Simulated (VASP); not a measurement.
# Ni (Pm-3m) in VASP: a series of runs

Ni is run at these levels: LDA; tasks: single point.

Program: VASP 6.6.1. These are calculated values, not measurements. Logs are shortened: lines on timing, memory, paths and dates and some standing lists are left out, and cuts for length are marked.

## (1) The cell of the first run

The structure is cubic, space group Pm-3m (No. 221). The conventional cell has a = 2.228 Å, b = 2.228 Å, c = 2.228 Å, α = 90.00°, β = 90.00°, γ = 90.00°. Ni (site symmetry m-3m) has 6 Ni at 2.23 Å within 2.9 Å.

## (2) Single point, LDA (volume scaled by 0.96)

INCAR reads:

```
SYSTEM = Ni
PREC = Accurate
ENCUT = 600
EDIFF = 1E-6
ISMEAR = -1
SIGMA = 0.1
LREAL = .FALSE.
LASPH = .TRUE.
NELM = 120
ALGO = Normal
ISIF = 2
LWAVE = .FALSE.
LCHARG = .FALSE.
GGA = CA
NBANDS = 11
GGA_COMPAT = .FALSE.
```

KPOINTS reads:

```
Automatic mesh
0
G
  16 16 16
  0 0 0
```

POSCAR reads:

```
Ni
1.0
    2.2283100330      0.0000000000      0.0000000000
    0.0000000000      2.2283100330      0.0000000000
    0.0000000000      0.0000000000      2.2283100330
Ni
1
Direct
    0.0000000000      0.0000000000      0.0000000000
```

Potentials or basis: VASP PAW LDA potentials, release 64 (Ni).

Started as:

```console
$ cat potpaw_LDA.64/Ni/POTCAR > POTCAR
$ mpirun -np 1 vasp_std > vasp.out
```

OUTCAR:

```text
SYSTEM = Ni
   PREC = Accurate
   ENCUT = 600
   EDIFF = 1E-6
   ISMEAR = -1
   LREAL = .FALSE.
   LASPH = .TRUE.
   NELM = 120
   ISIF = 2
   GGA = CA

 ion  position               nearest neighbor table
   1  0.000  0.000  0.000-

  LATTYP: Found a simple cubic cell.
 ALAT       =     2.2283100330

  Lattice vectors:

 A1 = (   2.2283100330,   0.0000000000,   0.0000000000)
 A2 = (   0.0000000000,   2.2283100330,   0.0000000000)
 A3 = (   0.0000000000,   0.0000000000,   2.2283100330)

Analysis of symmetry for initial positions (statically):
=====================================================================
 Subroutine PRICEL returns:
 Original cell was already a primitive cell.

 Routine SETGRP: Setting up the symmetry group for a
 simple cubic supercell.

 Subroutine GETGRP returns: Found 48 space group operations
 (whereof 48 operations were pure point group operations)
 out of a pool of 48 trial point group operations.

The static configuration has the point symmetry O_h .

Analysis of symmetry for dynamics (positions and initial velocities):
=====================================================================
 Subroutine PRICEL returns:
 Original cell was already a primitive cell.

 Routine SETGRP: Setting up the symmetry group for a
 simple cubic supercell.

 Subroutine GETGRP returns: Found 48 space group operations
 (whereof 48 operations were pure point group operations)
 out of a pool of 48 trial point group operations.

The dynamic configuration has the point symmetry O_h .

 Subroutine INISYM returns: Found 48 space group operations
 (whereof 48 operations are pure point group operations),
 and found     1 'primitive' translations

----------------------------------------------------------------------------------------

                                     Primitive cell

  volume of cell :      11.0644

  direct lattice vectors                    reciprocal lattice vectors
     2.228310033  0.000000000  0.000000000     0.448770586  0.000000000  0.000000000
     0.000000000  2.228310033  0.000000000     0.000000000  0.448770586  0.000000000
     0.000000000  0.000000000  2.228310033     0.000000000  0.000000000  0.448770586

  length of vectors
     2.228310033  2.228310033  2.228310033     0.448770586  0.448770586  0.448770586

  position of ions in fractional coordinates (direct lattice)
     0.000000000  0.000000000  0.000000000

  ion indices of the primitive-cell ions
   primitive index   ion index
                 1           1

----------------------------------------------------------------------------------------

 KPOINTS: Automatic mesh

Automatic generation of k-mesh.
 Grid dimensions read from file:
 generate k-points for:   16   16   16

 Generating k-lattice:

  Cartesian coordinates                     Fractional coordinates (reciprocal lattice)
     0.028048162  0.000000000  0.000000000     0.062500000  0.000000000  0.000000000
     0.000000000  0.028048162  0.000000000     0.000000000  0.062500000  0.000000000
     0.000000000  0.000000000  0.028048162     0.000000000  0.000000000  0.062500000

  Length of vectors
     0.028048162  0.028048162  0.028048162

  Shift w.r.t. Gamma in fractional coordinates (k-lattice)
     0.000000000  0.000000000  0.000000000

 Subroutine IBZKPT returns following result:
 ===========================================

 Found    165 irreducible k-points:

 Following reciprocal coordinates:
            Coordinates               Weight
  0.000000  0.000000  0.000000      1.000000
  0.062500  0.000000  0.000000      6.000000
  0.125000  0.000000  0.000000      6.000000
  0.187500  0.000000  0.000000      6.000000
  0.250000  0.000000  0.000000      6.000000
  0.312500  0.000000  0.000000      6.000000
[... 16 lines left out ...]
  0.437500  0.125000  0.000000     24.000000
  0.500000  0.125000  0.000000     12.000000
 [... further k-points ...]
   k-points           NKPTS =    165   k-points in BZ     NKDIM =    165   number of bands    NBANDS=     11
   number of dos      NEDOS =    301   number of ions     NIONS =      1
   total plane-waves  NPLWV =   5832
   dimension x,y,z NGX =    18 NGY =   18 NGZ =   18
   dimension x,y,z NGXF=    36 NGYF=   36 NGZF=   36
   ions per type =               1
   NGX,Y,Z   is equivalent  to a cutoff of  13.43, 13.43, 13.43 a.u.
   NGXF,Y,Z  is equivalent  to a cutoff of  26.86, 26.86, 26.86 a.u.
 SYSTEM =  Ni
   PREC   = accura    normal or accurate (medium, high low for compatibility)
   ISTART =      0    job   : 0-new  1-cont  2-samecut
   ICHARG =      2    charge: 1-file 2-atom 10-const
   ISPIN  =      1    spin polarized calculation?
   LNONCOLLINEAR =      F non collinear calculations
   LSORBIT =      F    spin-orbit coupling
   LASPH  =      T    aspherical Exc in radial PAW
   ENCUT  =  600.0 eV  44.10 Ry    6.64 a.u.   4.45  4.45  4.45*2*pi/ulx,y,z
   NELM   =    120;   NELMIN=  2; NELMDL= -5     # of ELM steps
[... 32 lines left out ...]
  energy-cutoff  :      600.00
  volume of cell :       11.06
 maximum number of plane-waves:       384
 NGX is ok and might be reduce to    18
   NGX =  9   NGY =  9   NGZ =  9

 number of electron      10.0000000 magnetization

 number of electron       9.9999993 magnetization

 Free energy of the ion-electron system (eV)
  ---------------------------------------------------
  ext. energy  EPLUGINS =         0.00000000
  ---------------------------------------------------
  free energy    TOTEN  =        -5.83721355 eV

  energy without entropy =       -5.76886171  energy(sigma->0) =       -5.80303763

 E-fermi :   8.8320     XC(G=0): -13.4059

 val. band max:        8.8307983576   @ k =   0.3750   0.1250   0.0000
 cond. band min:       8.8455827876   @ k =   0.4375   0.1250   0.0000
 fundamental gap:      0.0147844299
 Fermi energy:         8.8319998303

 k-point     1 :       0.0000    0.0000    0.0000
  band No.  band energies     occupation
      1       0.0703      2.00000
      2       4.8388      2.00000
      3       4.8388      2.00000
      4       8.9150      0.60726
      5       8.9150      0.60726
      6       8.9150      0.60726
      7      29.8699      0.00000
      8      29.8699      0.00000
      9      29.8699      0.00000
     10      34.1194      0.00000
     11      34.1194      0.00000

 k-point     2 :       0.0625    0.0000    0.0000
  band No.  band energies     occupation
      1       0.1975      2.00000
      2       4.8581      2.00000
      3       4.9018      2.00000
      4       8.8607      0.85731
      5       8.8607      0.85731
      6       8.9193      0.58912
      7      28.2362      0.00000
      8      30.0459      0.00000
      9      30.0459      0.00000
     10      34.1325      0.00000
     11      35.3031      0.00000

 k-point     3 :       0.1250    0.0000    0.0000
  band No.  band energies     occupation
      1       0.5722      2.00000
      2       4.9135      2.00000
      3       5.0858      2.00000
      4       8.7087      1.54864
      5       8.7087      1.54864
      6       8.9316      0.53930
      7      25.4762      0.00000
      8      30.5637      0.00000
      9      30.5637      0.00000
     10      34.1722      0.00000
     11      36.4285      0.00000

 k-point     4 :       0.1875    0.0000    0.0000
  band No.  band energies     occupation
      1       1.1714      2.00000
      2       4.9973      2.00000
      3       5.3772      2.00000
      4       8.4878      1.93800
      5       8.4878      1.93800
      6       8.9501      0.46974
      7      22.6717      0.00000
      8      31.3955      0.00000
      9      31.3955      0.00000
     10      34.2379      0.00000
     11      36.9016      0.00000
[... 239 lines left out ...]
 k-point    22 :       0.3750    0.1250    0.0000
  band No.  band energies     occupation
      1       4.0558      2.00000
      2       5.4983      2.00000
      3       6.3672      2.00000
      4       7.8303      1.99991
      5       8.2636      1.99322
      6       8.8308      1.00601
      7      15.8404      0.00000
      8      29.7655      0.00000
      9      35.8904      0.00000
     10      36.0192      0.00000
     11      36.9697      0.00000

 k-point    23 :       0.4375    0.1250    0.0000
  band No.  band energies     occupation
      1       4.6787      2.00000
      2       5.5928      2.00000
      3       6.2721      2.00000
      4       7.7029      1.99998
      5       8.8456      0.93219
      6       8.8575      0.87311
      7      14.1458      0.00000
      8      30.9767      0.00000
      9      34.7713      0.00000
     10      36.5961      0.00000
     11      37.6702      0.00000

 k-point    24 :       0.5000    0.1250    0.0000
  band No.  band energies     occupation
      1       4.9224      2.00000
      2       5.6547      2.00000
      3       6.1683      2.00000
      4       7.6587      1.99998
      5       8.8508      0.90629
      6       9.2368      0.03432
      7      13.4097      0.00000
      8      31.7421      0.00000
      9      33.9003      0.00000
     10      36.6131      0.00000
     11      38.8761      0.00000

 [... further k-points ...]

------------------------ aborting loop because EDIFF is reached ----------------------------------------

  FORCE on cell =-STRESS in cart. coord.  units (eV):
  Direction    XX          YY          ZZ          XY          YZ          ZX
  --------------------------------------------------------------------------------------
  -------------------------------------------------------------------------------------
  Total        0.5617221      0.5617221      0.5617221     -0.0000000     -0.0000000     -0.0000000
  in kB       81.3401952     81.3401952     81.3401952     -0.0000000     -0.0000000     -0.0000000
  external PRESSURE =      81.3401952 kB  Pullay stress =       0.0000000 kB

 VOLUME and BASIS-vectors are now :
 -----------------------------------------------------------------------------
  energy-cutoff  :      600.00
  volume of cell :       11.06
      direct lattice vectors                 reciprocal lattice vectors
     2.228310033  0.000000000  0.000000000     0.448770586  0.000000000  0.000000000
     0.000000000  2.228310033  0.000000000     0.000000000  0.448770586  0.000000000
     0.000000000  0.000000000  2.228310033     0.000000000  0.000000000  0.448770586

 POSITION                                       TOTAL-FORCE (eV/Angst)
 -----------------------------------------------------------------------------------
      0.00000      0.00000      0.00000         0.000000      0.000000      0.000000
 -----------------------------------------------------------------------------------
    total drift:                                0.000000      0.000000     -0.000000

  FREE ENERGIE OF THE ION-ELECTRON SYSTEM (eV)
  ---------------------------------------------------
  free  energy   TOTEN  =        -5.8372135545 eV

  energy  without entropy=       -5.7688617060  energy(sigma->0) =       -5.80303763
```

Run time: 18 s. Hardware: 1 thread of AMD EPYC 7R13, shared host; peak memory 0.1 GiB.

Results:

```yaml
Free_energy: -5.8372 eV
Pressure: 8.1 GPa
Band_gap_on_the_k_mesh: zero (band 5 reaches 9.80 eV, above the bottom of band 6 at 8.34 eV)
```

Levels at points of the mesh, in eV from the Fermi level:
```csv
k point,band 2,band 3,band 4,band 5,band 6,band 7,band 8,band 9
"(0.00, 0.00, 0.00)",-3.99,-3.99,0.08,0.08,0.08,21.04,21.04,21.04
"(0.50, 0.00, 0.00)",-3.46,-1.32,-1.21,-1.21,0.20,4.52,25.83,28.69
"(0.50, 0.50, 0.00)",-3.02,-0.95,-0.95,0.90,5.60,5.60,12.37,13.10
"(0.50, 0.50, 0.50)",-3.56,-3.56,0.97,0.97,13.00,13.00,13.00,14.39
```

Caveat: the cell differs from its parent crystal (volume scaled by 0.96); the run has no spin polarisation.

## (3) Single point, LDA

This run uses another cell than the first one, of 11.53 Å³/atom, 1.042 times its volume.

INCAR reads:

```
SYSTEM = Ni
ALGO     = Normal         ! electronic algorithm
EDIFF    = 1E-6           ! SCF threshold, eV
ENCUT    = 600            ! plane-wave cutoff, eV
GGA      = CA             ! functional
GGA_COMPAT= .FALSE.      
ISIF     = 2              ! what is computed and relaxed
ISMEAR   = -1             ! smearing method
LASPH    = .TRUE.         ! aspherical terms in the spheres
LCHARG   = .TRUE.         ! write CHGCAR
LELF     = .TRUE.         ! ELF
LREAL    = .FALSE.        ! projectors in reciprocal space
LVHAR    = .TRUE.       
LWAVE    = .FALSE.        ! write WAVECAR
NBANDS   = 11             ! bands
NELM     = 120            ! most SCF steps
PREC     = Accurate       ! precision mode
SIGMA    = 0.1            ! smearing width, eV
```

KPOINTS reads:

```
k-points
0
G
  16 16 16
  0 0 0
```

POSCAR reads:

```
Ni
1.0
    2.2588386216      0.0000000000      0.0000000000
    0.0000000000      2.2588386216      0.0000000000
    0.0000000000      0.0000000000      2.2588386216
Ni
1
Direct
    0.0000000000      0.0000000000      0.0000000000
```

Potentials or basis: VASP PAW LDA potentials, release 64 (Ni).

Started as:

```console
$ cat potpaw_LDA.64/Ni/POTCAR > POTCAR
$ mpirun -np 1 vasp_std > vasp.out
```

Run time: 19 s. Hardware: 1 thread of AMD EPYC 7R13, shared host; peak memory 0.1 GiB.

The run converged. Its results:

| Quantity | Value |
| --- | --- |
| Free energy | -5.8484 eV |
| Pressure | -0.2 GPa |
| Band gap on the k mesh | zero (band 5 reaches 9.15 eV, above the bottom of band 6 at 7.78 eV) |

Levels at points of the mesh, in eV from the Fermi level:
```tsv
k point	band 2	band 3	band 4	band 5	band 6	band 7	band 8	band 9
(0.00, 0.00, 0.00)	-3.77	-3.77	0.07	0.07	0.07	20.53	20.53	20.53
(0.50, 0.00, 0.00)	-3.28	-1.18	-1.14	-1.14	0.18	4.29	25.45	28.07
(0.50, 0.50, 0.00)	-2.87	-0.89	-0.89	0.84	5.49	5.49	12.11	12.52
(0.50, 0.50, 0.50)	-3.35	-3.35	0.91	0.91	12.59	12.59	12.59	14.30
```

Caveat: the run has no spin polarisation. Spin polarisation is off, so any magnetic state and its effect on volume and gap are missing.

## (4) Single point, LDA (volume scaled by 1.04)

INCAR reads:

```
PREC = Accurate
ENCUT = 600
EDIFF = 1E-6
ISMEAR = -1
SIGMA = 0.1
LREAL = False
LASPH = True
NELM = 120
ALGO = Normal
ISIF = 2
LWAVE = False
LCHARG = False
GGA = CA
NBANDS = 11
GGA_COMPAT = False
```

KPOINTS reads:

```
Automatic mesh
0
Gamma
  16 16 16
```

POSCAR reads:

```
Ni
1.0
    2.2885635912      0.0000000000      0.0000000000
    0.0000000000      2.2885635912      0.0000000000
    0.0000000000      0.0000000000      2.2885635912
Ni
1
Direct
    0.0000000000      0.0000000000      0.0000000000
```

Started as:

```console
$ cat potpaw_LDA.64/Ni/POTCAR > POTCAR
$ mpirun -np 1 vasp_std > vasp.out
```

Wall time 19 s (1 thread of AMD EPYC 7R13, shared host); peak memory 0.1 GiB.

The run converged. Its results:

* Free energy: -5.8380 eV
* Pressure: -6.9 GPa
* Band gap on the k mesh: zero (band 5 reaches 8.56 eV, above the bottom of band 6 at 7.26 eV)

Levels at points of the mesh, in eV from the Fermi level:
```tsv
k point	band 1	band 2	band 3	band 4	band 5	band 6	band 7	band 8	band 9	band 10
(0.00, 0.00, 0.00)	-8.21	-3.57	-3.57	0.07	0.07	0.07	20.05	20.05	20.05	24.08
(0.50, 0.00, 0.00)	-3.95	-3.10	-1.08	-1.08	-1.06	0.17	4.08	25.08	27.49	27.67
(0.50, 0.50, 0.00)	-4.17	-2.73	-0.84	-0.84	0.79	5.39	5.39	11.87	11.98	31.98
(0.50, 0.50, 0.50)	-3.16	-3.16	-3.16	0.85	0.85	12.21	12.21	12.21	14.20	17.76
```

Caveat: the cell differs from its parent crystal (volume scaled by 1.04); the run has no spin polarisation. Spin polarisation is off, so any magnetic state and its effect on volume and gap are missing.

## (5) Single point, LDA, non-collinear spin, zero start, spin-orbit coupling

This run uses another cell than the first one, of 11.53 Å³/atom, 1.042 times its volume.

INCAR reads:

```
ALGO     = Normal         # electronic algorithm
EDIFF    = 1E-6           # SCF threshold, eV
ENCUT    = 600            # plane-wave cutoff, eV
GGA_COMPAT= F            
ISIF     = 2              # what is computed and relaxed
ISMEAR   = -1             # smearing method
LASPH    = T              # aspherical terms in the spheres
LCHARG   = F              # write CHGCAR
LMAXMIX  = 4              # l up to which the mixer works
LORBIT   = 11             # projections on sites
LORBMOM  = T            
LREAL    = F              # projectors in reciprocal space
LSORBIT  = T              # spin-orbit coupling
LWAVE    = F              # write WAVECAR
MAGMOM   = 0 0 0          # initial moments
NBANDS   = 21             # bands
NELM     = 200            # most SCF steps
PREC     = Accurate       # precision mode
SIGMA    = 0.1            # smearing width, eV
```

KPOINTS reads:

```
k-points
0
Gamma
  14 14 14
```

POSCAR reads:

```
Ni
1.0
    2.2588386216      0.0000000000      0.0000000000
    0.0000000000      2.2588386216      0.0000000000
    0.0000000000      0.0000000000      2.2588386216
Ni
1
Direct
    0.0000000000      0.0000000000      0.0000000000
```

Started as:

```console
$ cat potpaw_LDA.64/Ni/POTCAR > POTCAR
$ mpirun -np 1 vasp_ncl > vasp.out
```

Wall time 62 s (1 thread of AMD EPYC 7R13, shared host); peak memory 0.14 GiB.

The run converged. Its results:

- Free energy: -5.8582 eV
- Pressure: -0.2 GPa
- Net moment: 0.00 μB per cell
- Valence electrons inside the program's atomic spheres: Ni 9.40

Moments on the atoms (μB; x, y, z):
```
Ni  0.00 0.00 0.00
```

## (6) Single point, LDA, collinear spin, ferromagnetic start (volume scaled by 1.08)

INCAR reads:

```
ALGO = Normal
EDIFF = 1E-7
ENCUT = 520
ISIF = 2
ISMEAR = -1
ISPIN = 2
LASPH = True
LCHARG = False
LMAXMIX = 4
LORBIT = 11
LREAL = False
LWAVE = False
MAGMOM = 0.463
NBANDS = 15
NELM = 150
PREC = Accurate
SIGMA = 0.05
```

KPOINTS reads:

```
k-points
0
Gamma
  23 23 23
```

POSCAR reads:

```
Ni
1.0
    2.3187323286      0.0000000000      0.0000000000
    0.0000000000      2.3187323286      0.0000000000
    0.0000000000      0.0000000000      2.3187323286
Ni
1
Direct
    0.0000000000      0.0000000000      0.0000000000
```

Potentials or basis: VASP PAW LDA potentials, release 64 (Ni).

Started as:

```console
$ cat potpaw_LDA.64/Ni/POTCAR > POTCAR
$ mpirun -np 1 vasp_std > vasp.out
```

Wall time 1.8 min (1 thread of Intel Xeon Platinum 8259CL at 2.50GHz (Skylake/Cascade Lake), shared host); peak memory 0.2 GiB.

Results (log left out):

* Free energy: -5.7884 eV
* Pressure: -12.0 GPa
* Net moment: 0.48 μB per cell
* Site moments: Ni +0.48 μB
* Valence electrons inside the program's atomic spheres: Ni 9.28

Levels at points of the mesh, in eV from the Fermi level:
Spin up:
| k point | band 3 | band 4 | band 5 | band 6 | band 7 | band 8 |
| --- | --- | --- | --- | --- | --- | --- |
| (0.00, 0.00, 0.00) | -3.61 | -0.26 | -0.26 | -0.26 | 19.50 | 19.50 |
Spin down:
```csv
k point,band 2,band 3,band 4,band 5,band 6,band 7,band 8,band 9
"(0.00, 0.00, 0.00)",-3.24,-3.24,0.27,0.27,0.27,19.59,19.59,19.59
```

Caveat: the cell differs from its parent crystal (volume scaled by 1.08).

## (7) Overview

```tsv
spin	cell	k mesh	cutoff (eV)	smearing	gap on the mesh (eV)	pressure (GPa)	moment (μB)
off	a = 2.228 Å, 1 atom	16 × 16 × 16	600	fermi-dirac 0.1 eV	none	8.1	-
off	a = 2.259 Å, 1 atom	16 × 16 × 16	600	fermi-dirac 0.1 eV	none	-0.2	-
off	a = 2.289 Å, 1 atom	16 × 16 × 16	600	fermi-dirac 0.1 eV	none	-6.9	-
non-collinear, zero start, SOC	a = 2.259 Å, 1 atom	14 × 14 × 14	600	fermi-dirac 0.1 eV	-	-0.2	0.00
collinear, ferromagnetic start	a = 2.319 Å, 1 atom	23 × 23 × 23	520	fermi-dirac 0.05 eV	none	-12.0	0.48
```

Alike in all rows: task single point; level LDA; potentials or basis VASP PAW LDA potentials, release 64 (Ni).

Total energies depend on the potentials used, so only differences within one code and one set of settings carry meaning.
